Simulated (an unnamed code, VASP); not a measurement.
**Mg3Cd2Te3: VASP beside the unnamed code**

```xyz
8
Lattice="-3.1847 3.1847 4.9535 3.1847 -3.1847 4.9535 3.1847 3.1847 -4.9535" Properties=species:S:1:pos:R:3 pbc="T T T"
Mg    0.0000    0.0000    4.9535
Mg    0.0000    3.1847    2.4767
Mg    3.1847    0.0000    2.4767
Cd    0.0000    0.0000    2.8483
Cd    0.0000    0.0000    7.0587
Te    0.0000    0.0000    0.0000
Te    0.0000    3.1847    0.0000
Te    3.1847    0.0000    0.0000
```

Alike in both runs: task relaxation of cell and atoms; functional PBE; k mesh 4 × 4 × 4; occupations gaussian, width 0.2 eV; no spin polarisation.

```csv
,VASP,unnamed code
version,VASP 6.6.1,unnamed code
potentials or method,"VASP PAW PBE potentials, release 64 (Mg, Cd, Te)","scalar-relativistic, plane waves, PAW"
plane-wave cutoff (eV),600,420
valence electrons in the cell,48,118
```

The unnamed code gave:

| Quantity | Value |
| --- | --- |
| gap on the k mesh at the Fermi level, each at its own relaxed structure (eV) | none |
| relaxed volume (Å³/atom) | 28.11 |
| relaxed length of the cell vector where the two differ most in proportion (Å) | 7.498 |

Problem. What did VASP give for the same quantities?

Solution. gap on the k mesh at the Fermi level, each at its own relaxed structure (eV): none; relaxed volume (Å³/atom): 28.15; relaxed length of the cell vector where the two differ most in proportion (Å): 7.515.

A gap of «none» marks a metal or a gap that the smearing closes. VASP's potentials hold 48 valence electrons a cell and the unnamed code's 118, so a difference there can come from the potentials and not from the codes.

Neither program's run includes spin-orbit coupling.

Cost of the runs:

|  | VASP | unnamed code |
| --- | --- | --- |
| wall time | not given | 103 s |
| run on | 1 core | 1 thread |
| processor | Intel Xeon Platinum 8488C (Sapphire Rapids) | Intel Xeon Platinum 8375C (Ice Lake) |
| launch command | `mpirun -np 1 vasp_std > vasp.out` | `dft run input.yaml --threads 1 --pin off --max-ram 2560MiB --backend cpu --events-out ev --progress --plain --runs-dir out` |

Each run was timed once on a shared host, so it is rough. The unnamed code's time covers its whole relaxation, of 10 steps. The unnamed code was a development build.
